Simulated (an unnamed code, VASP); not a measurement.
# SiNi in VASP and in the unnamed code

File INCAR:

```
ALGO = Fast
EDIFF = 1E-6
ENCUT = 520
GGA = PE
ISIF = 2
ISMEAR = 0
LASPH = True
LCHARG = False
LREAL = False
LWAVE = False
NBANDS = 38
NELM = 60
PREC = Accurate
SIGMA = 0.15
```

The input KPOINTS:

```
k-points
0
Gamma
  8 12 8
```

The input POSCAR:

```
SiNi
1.0
    5.1540864066      0.0000000000      0.0000000000
    0.0000000000      3.3754900003      0.0000000000
    0.0000000000      0.0000000000      5.6197139660
Si Ni
4 4
Direct
    0.2389309825      0.6243103761      0.0840781310
    0.1787529608      0.2500000000      0.5840781310
    0.8212470392      0.7500000000      0.4159218690
    0.6787529608      0.2500000000      0.9159218690
    0.0082175761      0.2500000000      0.1884869335
    0.4917824239      0.7500000000      0.6884869335
    0.5082175761      0.2500000000      0.3115130665
    0.9917824239      0.7500000000      0.8115130665
```

Input for the unnamed code:

```yaml
crystal:
  lattice:
    - [5.1540864066, 0.0, 0.0]
    - [0.0, 3.3754900003, 0.0]
    - [0.0, 0.0, 5.619713966]
  atoms:
    - { symbol: Si, position: [0.2389309825, 0.6243103761, 0.084078131] }
    - { symbol: Si, position: [0.1787529608, 0.25, 0.584078131] }
    - { symbol: Si, position: [0.8212470392, 0.75, 0.415921869] }
    - { symbol: Si, position: [0.6787529608, 0.25, 0.915921869] }
    - { symbol: Ni, position: [0.0082175761, 0.25, 0.1884869335] }
    - { symbol: Ni, position: [0.4917824239, 0.75, 0.6884869335] }
    - { symbol: Ni, position: [0.5082175761, 0.25, 0.3115130665] }
    - { symbol: Ni, position: [0.9917824239, 0.75, 0.8115130665] }
basis:
  ecutwfc: 420
kpoints:
  mp_grid: { grid: [8, 12, 8] }
hamiltonian:
  xc: pbe
scf:
  occupations: { method: gaussian, width: 0.15 }
output:
  forces: true
  stress: true
  eigenvalues: true
```

Alike in both runs: task single point; functional PBE; k mesh 8 × 12 × 8; occupations gaussian, width 0.15 eV; no spin polarisation.

```csv
,VASP,unnamed code
version,VASP 6.6.1,unnamed code
potentials or method,"VASP PAW PBE potentials, release 64 (Si, Ni)","scalar-relativistic, plane waves, PAW"
plane-wave cutoff (eV),520,420
valence electrons in the cell,56,88
```

|  | VASP | unnamed code | unnamed code less VASP |
| --- | --- | --- | --- |
| gap on the k mesh at the Fermi level (eV) | none | none | - |
| pressure (GPa) | 10.6 | 10.6 | -0.01 |
| traceless stress, the component that is largest in VASP (GPa) | 9.41 | 9.33 | -0.075 |
| rms of the force components (eV/Å) | 2.589 | 2.567 | -0.0221 |

Atom by atom the forces differ by 0.025 eV/Å (rms over components). A gap of «none» marks a metal or a gap that the smearing closes. VASP's potentials hold 56 valence electrons a cell and the unnamed code's 88, so a difference there can come from the potentials and not from the codes.

Run times:

|  | VASP | unnamed code |
| --- | --- | --- |
| wall time | not given | 83 s |
| run on | 1 core | 2 threads |
| processor | virtual AMD Turin | Arm Neoverse V2 |
| launch command | `mpirun -np 1 vasp_std > vasp.out` | `dft run input.yaml --threads 2 --pin off --max-ram 5120MiB --backend cpu --events-out ev --progress --plain --runs-dir out` |

Each time is that of a single run on a host shared with other jobs, which can slow it. A time includes anything else that the run computed. The unnamed code was a development build. These times show the scale of the cost.
